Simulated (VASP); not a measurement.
Write the native input for VASP 6.6.1 that does the following.

```yaml
Task: single point
Functional: PBEsol
Potentials_or_basis: VASP PAW PBE potentials, release 64 (C, Ag)
Cutoff: 520 eV
k_mesh: 2 × 2 × 1
Occupations: fermi-dirac, width 0.02 eV
Spin: collinear spin
Starting_moments: "[0.0, 0.0, 0.0, 0.0, 0.0, 0.0, 0.0, 0.0, 0.0, 0.0, 0.0, 0.0, 0.0, 0.0, 0.0, 0.0, 0.0, 0.0, 0.07] μB"
Dipole_correction: no
Further_INCAR_settings: LREAL = Auto; ALGO = Normal; EDIFF = 1e-07; NBANDS = 60
```

The structure of AgC18 lies in POSCAR:

```
AgC18
1.0
    7.3980000000      0.0000000000      0.0000000000
   -3.6990000000      6.4068560000      0.0000000000
    0.0000000000      0.0000000000     12.0000000000
C Ag
18 1
Direct
   -0.0023780591     -0.0082619307      0.0808073333
    0.2191300649      0.1027786484      0.0803250000
   -0.0036725083      0.3231221367      0.0824157500
    0.2186694578      0.4338514866      0.0882995000
   -0.0037145296      0.6574855124      0.0806394167
    0.2202458143      0.7706559973      0.0823224167
    0.3312387789     -0.0090128450      0.0803218333
    0.5528152209      0.1021516638      0.0808028333
    0.3302348271      0.3231382132      0.0824609167
    0.5541559571      0.4364114005      0.0806641667
    0.3317670300      0.6600574447      0.0879498333
    0.5538485092      0.7706302436      0.0824106667
    0.6632106528     -0.0089847501      0.0803757500
    0.8871162931      0.1027930080      0.0803540833
    0.6642966640      0.3251086024      0.0803514167
    0.8856809844      0.4363965727      0.0805945833
    0.6646508514      0.6574614756      0.0807463333
    0.8861347925      0.7687756678      0.0804579167
    0.2701588139      0.5370226832      0.2826997500
```

One way to write it, as run:

INCAR

```
PREC = Accurate
ENCUT = 520
EDIFF = 1E-7
ISMEAR = -1
SIGMA = 0.02
LREAL = Auto
LASPH = True
NELM = 150
ALGO = Normal
ISIF = 2
LWAVE = False
LCHARG = False
ISPIN = 2
MAGMOM = 0 0 0 0 0 0 0 0 0 0 0 0 0 0 0 0 0 0 0.07
LORBIT = 11
LMAXMIX = 4
GGA = PS
NBANDS = 60
```

KPOINTS

```
regular mesh
0
Gamma
  2 2 1
```

Potentials or basis: VASP PAW PBE potentials, release 64 (C, Ag).

The run is started by

```sh
$ cat potpaw_PBE.64/C/POTCAR potpaw_PBE.64/Ag/POTCAR > POTCAR
$ mpirun -np 1 vasp_std > vasp.out
```

It gave:

* Largest force: 0.041 eV/Å
* Net moment: 0.47 μB per cell
* Site moments: C -0.00, -0.01, +0.01, +0.00 (each value once); Ag +0.18 μB
* Valence electrons inside the program's atomic spheres: C 2.65, 2.64, 2.62, 2.63 (each value once); Ag 9.73

Caveat: the k points lie up to 0.49 Å⁻¹ apart; there is no dipole correction, which matters where the two faces differ; the PAW data sets were made with another functional, which shifts forces and pressure a little.

Wall time 8.6 min on 1 thread of Intel(R) Xeon(R) 6975P-C (Granite Rapids) (shared host), peak memory 0.88 GiB.
